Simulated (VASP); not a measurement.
# ZrS2 in VASP: a series of runs

The runs below take ZrS2 through single point, with PBE+D3(BJ).

Program: VASP 6.6.1. These are calculated values, not measurements. Logs are shortened: lines on timing, memory, paths and dates and some standing lists are left out, and cuts for length are marked.

**1. The cell of the first run**

The cell holds a slab with vacuum, 6 atoms: a = 3.649 Å, b = 3.649 Å, c = 23.334 Å, α = 90.00°, β = 90.00°, γ = 120.00°.

**2. Single point, PBE+D3(BJ)**

Input file INCAR:

```
SYSTEM = ZrS2
  PREC = Accurate
  ENCUT = 400
  EDIFF = 1E-6
  ISMEAR = 0
  SIGMA = 0.05
  LREAL = .FALSE.
  LASPH = .TRUE.
  NELM = 120
  ALGO = Normal
  ISIF = 2
  LWAVE = .FALSE.
  LCHARG = .TRUE.
  LDIPOL = .TRUE.
  IDIPOL = 3
  DIPOL = 0.5 0.5 0.392
  GGA = PE
  IVDW = 12
  LELF = .TRUE.
  LVHAR = .TRUE.
  LVACPOTAV = .TRUE.
  NBANDS = 33
  GGA_COMPAT = .FALSE.
  NELMDL = -8
```

Input file KPOINTS:

```
regular mesh
0
G
  9 9 1
  0 0 0
```

Input file POSCAR:

```
ZrS2
1.0
    3.6488395577      0.0000000000      0.0000000000
   -1.8244197788      3.1599877513      0.0000000000
    0.0000000000      0.0000000000     23.3343036499
S Zr
4 2
Direct
    0.6666666667      0.3333333333      0.1928491232
    0.3333333333      0.6666666667      0.3178647170
    0.3333333333      0.6666666667      0.4661442650
    0.6666666667      0.3333333333      0.5911598588
    0.0000000000      0.0000000000      0.2553569201
    1.0000000000      1.0000000000      0.5286520619
```

Potentials or basis: VASP PAW PBE potentials, release 64 (S, Zr_sv).

Started as:

```sh
cat potpaw_PBE.64/S/POTCAR potpaw_PBE.64/Zr_sv/POTCAR > POTCAR
mpirun -np 1 vasp_std > vasp.out
```

OUTCAR:

```text
SYSTEM = ZrS2
   PREC = Accurate
   ENCUT = 400
   EDIFF = 1E-6
   ISMEAR = 0
   LREAL = .FALSE.
   LASPH = .TRUE.
   NELM = 120
   ISIF = 2
   GGA = PE
   IVDW = 12
   NELMDL = -8
 IVDW          = 12

 ion  position               nearest neighbor table
   1  0.667  0.333  0.193-   5 2.56   5 2.56   5 2.56
   2  0.333  0.667  0.318-   5 2.56   5 2.56   5 2.56
   3  0.333  0.667  0.466-   6 2.56   6 2.56   6 2.56
   4  0.667  0.333  0.591-   6 2.56   6 2.56   6 2.56
   5  0.000  0.000  0.255-   1 2.56   2 2.56   2 2.56   1 2.56   1 2.56   2 2.56
   6  0.000  0.000  0.529-   3 2.56   4 2.56   3 2.56   4 2.56   4 2.56   3 2.56

  LATTYP: Found a hexagonal cell.
 ALAT       =     3.6488395577
 C/A-ratio  =     6.3949930604

  Lattice vectors:

 A1 = (   3.6488395577,   0.0000000000,   0.0000000000)
 A2 = (  -1.8244197788,   3.1599877513,   0.0000000000)
 A3 = (   0.0000000000,   0.0000000000,  23.3343036499)

Analysis of symmetry for initial positions (statically):
=====================================================================
 Subroutine PRICEL returns:
 Original cell was already a primitive cell.

 Routine SETGRP: Setting up the symmetry group for a
 hexagonal supercell.

 Subroutine GETGRP returns: Found 12 space group operations
 (whereof  6 operations were pure point group operations)
 out of a pool of 24 trial point group operations.

The static configuration has the point symmetry C_3v.
 The point group associated with its full space group is D_3h.

Analysis of symmetry for dynamics (positions and initial velocities):
=====================================================================
 Subroutine PRICEL returns:
 Original cell was already a primitive cell.

 Routine SETGRP: Setting up the symmetry group for a
 hexagonal supercell.

 Subroutine GETGRP returns: Found 12 space group operations
 (whereof  6 operations were pure point group operations)
 out of a pool of 24 trial point group operations.

The dynamic configuration has the point symmetry C_3v.
 The point group associated with its full space group is D_3h.

 Subroutine INISYM returns: Found 12 space group operations
 (whereof  6 operations are pure point group operations),
 and found     1 'primitive' translations

----------------------------------------------------------------------------------------

                                     Primitive cell

  volume of cell :     269.0512

  direct lattice vectors                    reciprocal lattice vectors
     3.648839558  0.000000000  0.000000000     0.274059734  0.158228461  0.000000000
    -1.824419779  3.159987751  0.000000000     0.000000000  0.316456923  0.000000000
     0.000000000  0.000000000 23.334303650     0.000000000  0.000000000  0.042855361

  length of vectors
     3.648839558  3.648839558 23.334303650     0.316456923  0.316456923  0.042855361

  position of ions in fractional coordinates (direct lattice)
     0.666666667  0.333333333  0.192849123
     0.333333333  0.666666667  0.317864717
     0.333333333  0.666666667  0.466144265
     0.666666667  0.333333333  0.591159859
     0.000000000  0.000000000  0.255356920
     0.000000000  0.000000000  0.528652062

  ion indices of the primitive-cell ions
   primitive index   ion index
                 1           1
                 2           2
                 3           3
                 4           4
                 5           5
                 6           6

----------------------------------------------------------------------------------------

 KPOINTS: regular mesh

Automatic generation of k-mesh.
 Grid dimensions read from file:
 generate k-points for:    9    9    1

 Generating k-lattice:

  Cartesian coordinates                     Fractional coordinates (reciprocal lattice)
     0.030451082  0.017580940  0.000000000     0.111111111 -0.000000000  0.000000000
     0.000000000  0.035161880  0.000000000     0.000000000  0.111111111  0.000000000
     0.000000000  0.000000000  0.042855361     0.000000000  0.000000000  1.000000000

  Length of vectors
     0.035161880  0.035161880  0.042855361

  Shift w.r.t. Gamma in fractional coordinates (k-lattice)
     0.000000000  0.000000000  0.000000000

 Subroutine IBZKPT returns following result:
 ===========================================

 Found     12 irreducible k-points:

 Following reciprocal coordinates:
            Coordinates               Weight
  0.000000  0.000000  0.000000      1.000000
  0.111111 -0.000000  0.000000      6.000000
  0.222222  0.000000  0.000000      6.000000
  0.333333  0.000000  0.000000      6.000000
  0.444444  0.000000  0.000000      6.000000
  0.111111  0.111111  0.000000      6.000000
  0.222222  0.111111  0.000000     12.000000
  0.333333  0.111111  0.000000     12.000000
  0.444444  0.111111  0.000000      6.000000
  0.222222  0.222222  0.000000      6.000000
  0.333333  0.222222  0.000000     12.000000
  0.333333  0.333333  0.000000      2.000000
   k-points           NKPTS =     12   k-points in BZ     NKDIM =     12   number of bands    NBANDS=     33
   number of dos      NEDOS =    301   number of ions     NIONS =      6
   total plane-waves  NPLWV =  92160
   dimension x,y,z NGX =    24 NGY =   24 NGZ =  160
   dimension x,y,z NGXF=    48 NGYF=   48 NGZF=  320
   ions per type =               4   2
   NGX,Y,Z   is equivalent  to a cutoff of  10.93, 10.93, 11.40 a.u.
   NGXF,Y,Z  is equivalent  to a cutoff of  21.87, 21.87, 22.80 a.u.
 SYSTEM =  ZrS2
   PREC   = accura    normal or accurate (medium, high low for compatibility)
   ISTART =      0    job   : 0-new  1-cont  2-samecut
   ICHARG =      2    charge: 1-file 2-atom 10-const
   ISPIN  =      1    spin polarized calculation?
   LNONCOLLINEAR =      F non collinear calculations
   LSORBIT =      F    spin-orbit coupling
   LASPH  =      T    aspherical Exc in radial PAW
   ENCUT  =  400.0 eV  29.40 Ry    5.42 a.u.   5.95  5.95 38.05*2*pi/ulx,y,z
   NELM   =    120;   NELMIN=  2; NELMDL= -8     # of ELM steps
   EDIFF  = 0.1E-05   stopping-criterion for ELM
   LREAL  =      F    real-space projection
   EDIFFG = 0.1E-04   stopping-criterion for IOM
   NSW    =      0    number of steps for IOM
   IBRION =     -1    ionic relax: 0-MD 1-quasi-New 2-CG
   NFREE  =      0    steps in history (QN), initial steepest desc. (CG)
   ISIF   =      2    stress and relaxation
   ISYM   =      2    0-nonsym 1-usesym 2-fastsym
   POTIM  = 0.5000    time-step for ionic-motion
   TEBEG  =    0.0;   TEEND  =   0.0 temperature during run
   PSTRESS=    0.0 pullay stress
   NELECT =      48.0000    total number of electrons
   NUPDOWN=      -1.0000    fix difference up-down
   EMIN   =  10.00;   EMAX   =-10.00  energy-range for DOS
   EFERMI =   0.00;   METHOD = LEGACY
   ISMEAR =     0;   SIGMA  =   0.05  broadening in eV -4-tet -1-fermi 0-gaus
   EFERMI_NEDOS =   21; number of points for ismear=-14 and -15
   IALGO  =     38    algorithm
   IMIX   =      4    mixing-type and parameters
     AMIX     =   0.40;   BMIX     =  1.00
     AMIX_MAG =   1.60;   BMIX_MAG =  1.00
  volume/ion in A,a.u.               =      44.84       302.61
  Fermi-wavevector in a.u.,A,eV,Ry     =   0.921602  1.741576 11.556120  0.849351
  Thomas-Fermi vector in A             =   2.047037
   LORBIT       =      0    0 simple, 1 ext, 2 COOP (PROOUT), +10 PAW based schemes
   GGA     = PE    functional components
   LHFCALC =     F    Hartree Fock is set to
   AEXX    =    0.0000 exact exchange contribution
   IVDW    =    12    specifies the selected vdW correction
   LEPSILON=     F    determine dielectric tensor
   LRPA    =     F    only Hartree local field effects (RPA)
 non-spin polarized calculation
 Gauss-broadening in eV      SIGMA  =   0.05
  energy-cutoff  :      400.00
  volume of cell :      269.05
 maximum number of plane-waves:      4938
 NGX is ok and might be reduce to    24
   NGX = 11   NGY = 11   NGZ = 77

 dipolmoment           0.000000      0.000000      0.000019 electrons x Angstroem

 number of electron      48.0000012 magnetization

 dipolmoment           0.000000      0.000000     -0.000002 electrons x Angstroem

 Free energy of the ion-electron system (eV)
  ---------------------------------------------------
  ext. energy  EPLUGINS =         0.00000000
  ---------------------------------------------------
  free energy    TOTEN  =       -42.83229635 eV

  energy without entropy =      -42.83229635  energy(sigma->0) =      -42.83229635

 E-fermi :  -0.6083     XC(G=0):  -5.3024

 val. band max:       -0.8485034580   @ k =   0.0000   0.0000   0.0000
 cond. band min:       0.1581815568   @ k =   0.4444   0.0000   0.0000
 fundamental gap:      1.0066850148
 Fermi energy:        -0.6082861560

 k-point     1 :       0.0000    0.0000    0.0000
  band No.  band energies     occupation
      1     -49.7189      2.00000
      2     -49.7188      2.00000
      3     -27.7874      2.00000
      4     -27.7872      2.00000
      5     -27.6274      2.00000
      6     -27.6274      2.00000
[... 25 lines left out ...]
     32       4.2964      0.00000
     33       4.4195      0.00000

 k-point     2 :       0.1111   -0.0000    0.0000
  band No.  band energies     occupation
      1     -49.7165      2.00000
      2     -49.7165      2.00000
      3     -27.7802      2.00000
      4     -27.7802      2.00000
      5     -27.6603      2.00000
      6     -27.6603      2.00000
[... 25 lines left out ...]
     32       3.9514      0.00000
     33       4.2278      0.00000
[... 322 lines left out ...]
     32       4.2146      0.00000
     33       5.0107      0.00000

 k-point    12 :       0.3333    0.3333    0.0000
  band No.  band energies     occupation
      1     -49.6960      2.00000
      2     -49.6960      2.00000
      3     -27.8160      2.00000
      4     -27.8159      2.00000
      5     -27.8159      2.00000
      6     -27.8158      2.00000
[... 25 lines left out ...]
     32       4.4538      0.00000
     33       4.5544      0.00000

------------------------ aborting loop because EDIFF is reached ----------------------------------------

 Edisp (eV)   -1.68658

 E8    (eV) :    -0.7379

  FORCE on cell =-STRESS in cart. coord.  units (eV):
  Direction    XX          YY          ZZ          XY          YZ          ZX
  --------------------------------------------------------------------------------------
  -------------------------------------------------------------------------------------
  Total      -0.31647    -0.31647    -0.33488    -0.00000     0.00000     0.00000
  in kB      -1.88458    -1.88458    -1.99418    -0.00000     0.00000     0.00000
  external pressure =       -1.92 kB  Pullay stress =        0.00 kB

 VOLUME and BASIS-vectors are now :
 -----------------------------------------------------------------------------
  energy-cutoff  :      400.00
  volume of cell :      269.05
      direct lattice vectors                 reciprocal lattice vectors
     3.648839558  0.000000000  0.000000000     0.274059734  0.158228461  0.000000000
    -1.824419779  3.159987751  0.000000000     0.000000000  0.316456923  0.000000000
     0.000000000  0.000000000 23.334303650     0.000000000  0.000000000  0.042855361

 POSITION                                       TOTAL-FORCE (eV/Angst)
 -----------------------------------------------------------------------------------
      1.82442      1.05333      4.50000         0.000000      0.000000     -0.003546
     -0.00000      2.10666      7.41715        -0.000000      0.000000     -0.005227
     -0.00000      2.10666     10.87715        -0.000000     -0.000000      0.005227
      1.82442      1.05333     13.79430         0.000000      0.000000      0.003546
      0.00000      0.00000      5.95858         0.000000     -0.000000      0.043688
      0.00000      0.00000     12.33573        -0.000000     -0.000000     -0.043688
 -----------------------------------------------------------------------------------
    total drift:                               -0.000000      0.000000     -0.000061

  FREE ENERGIE OF THE ION-ELECTRON SYSTEM (eV)
  ---------------------------------------------------
  free  energy   TOTEN  =       -44.5188801314 eV

  energy  without entropy=      -44.5188801314  energy(sigma->0) =      -44.51888013

 vacuum level on the upper side and lower side of the slab         5.533         5.533
```

It took 1.7 min on 1 thread of Intel Xeon 8481C, shared host; peak memory 0.32 GiB.

Results:

```yaml
Free_energy: -44.5189 eV
Largest_force: 0.044 eV/Å
Band_gap_on_the_k_mesh: 1.01 eV (least direct gap 1.67 eV)
Dispersion_energy_per_atom: -0.281 eV
```

Forces on the atoms (eV/Å):
```
S    0.000  0.000 -0.004
S    0.000  0.000 -0.005
S    0.000  0.000  0.005
S    0.000  0.000  0.004
Zr   0.000  0.000  0.044
Zr   0.000  0.000 -0.044
```

(Continued in part 2 of 2.)
